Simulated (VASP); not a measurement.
Here is a VASP 6.6.1 calculation.

File POSCAR:

```
AlGaN2
1.0
    3.2640674822      0.0000000000      0.0000000000
    0.0000000000      3.1071411609      0.0000000000
    0.0000000000      0.0000000000      4.3781331723
Al Ga N
1 1 2
Direct
    0.5000000000      0.5000000000      0.4988884499
    0.0000000000      0.0000000000     -0.0013568447
    0.5000000000      0.0000000000      0.7399991328
    0.0000000000      0.5000000000      0.2624692620
```

File INCAR.step1:

```
ALGO = Normal
EDIFF = 1E-4
ENCUT = 520
GGA = PE
ISMEAR = 0
LASPH = T
LCHARG = F
LREAL = F
LWAVE = T
NBANDS = 21
NELM = 100
PREC = Accurate
SIGMA = 0.02
```

The input INCAR.step2:

```
ALGO = Normal
EDIFF = 1E-6
ENCUT = 520
ISIF = 2
ISMEAR = 0
ISTART = 1
LASPH = T
LCHARG = F
LMIXTAU = T
LREAL = F
LWAVE = F
METAGGA = R2SCAN
NBANDS = 21
NELM = 100
PREC = Accurate
SIGMA = 0.02
```

KPOINTS

```
k-points
0
Gamma
  8 8 6
```

Potentials or basis: VASP PAW PBE potentials, release 64 (Al, Ga_d, N).

The run is started by

```console
$ cat potpaw_PBE.64/Al/POTCAR potpaw_PBE.64/Ga_d/POTCAR potpaw_PBE.64/N/POTCAR > POTCAR
$ cp INCAR.step1 INCAR
$ mpirun -np 1 vasp_std > vasp.out
$ cp INCAR.step2 INCAR
$ mpirun -np 1 vasp_std > vasp.out
```

**Question.** Predict the pressure.

**Answer.** -3.2 GPa.

**Question.** Estimate the band gap on the k mesh.

**Answer.** 3.07 eV, direct.

**Question.** Predict the largest force.

**Answer.** 0.329 eV/Å.

Forces in eV/Å, atoms in the order of the input:
```
Al   0.000  0.000 -0.222
Ga   0.000  0.000 -0.263
N    0.000  0.000  0.156
N    0.000  0.000  0.329
```

Caveat: the cell differs from its parent crystal (uniaxial strain along a: +4.0 %); the PAW data sets were made with another functional, which shifts forces and pressure a little.

The r2SCAN single point behind this (4 atoms in its input) took 2.8 min of wall time on one MPI rank of Intel Xeon Platinum 8375C (Ice Lake). The host was shared with other jobs, which can slow a run.
